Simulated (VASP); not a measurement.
Runs of VASP 6.6.1 on Na. The structure is that of space group Im-3m (No. 229), or close to it. The cells are those of the table. 

| task | cell | gap on the mesh (eV) | pressure (GPa) |
| --- | --- | --- | --- |
| single point | a = 2.098 Å, angles 109.5°, 1 atom | none | (a) |
| relaxation of cell and atoms | relaxed to 400 GPa from a = 2.023 Å, angles 109.5°, 1 atom | none | 400.0 |
| single point | a = 2.611 Å, angles 109.5°, 1 atom | none | 47.8 |
| relaxation of cell and atoms | relaxed to 400 GPa from a = 2.098 Å, angles 109.5°, 1 atom | none | 400.0 |
| single point | a = 2.023 Å, angles 109.5°, 1 atom | none | 404.5 |

Alike in all rows: level PBEsol; potentials or basis VASP PAW PBE potentials, release 64 (Na_pv); no spin polarisation; k mesh 22 × 22 × 22; cutoff (eV) 500; smearing gaussian 0.1 eV.

Fill in the values left out.

(a) 303.0.

Caveats: the PAW data sets were made with another functional, which shifts forces and pressure a little; atoms lie so close that the PAW spheres overlap strongly, which falsifies energies and pressures (at least some runs); the cell stands under pressure (at least some runs); the cell is relaxed towards a set pressure, so the run minimises the enthalpy, not the energy (at least some runs).

A gap of «none» marks levels without a gap at the run's occupations.

Wall time of the runs: PBEsol single point (3 runs), 9.1 to 24 s each; PBEsol cell relaxation (2 runs), 19 to 29 s each. They ran on one MPI rank of Intel Xeon (Emerald Rapids) or Intel Xeon 8481C. Launch command: `mpirun -np 1 vasp_std > vasp.out`. The times give a sense of scale, and aren't a controlled comparison. The hosts were shared, so the times are rough.
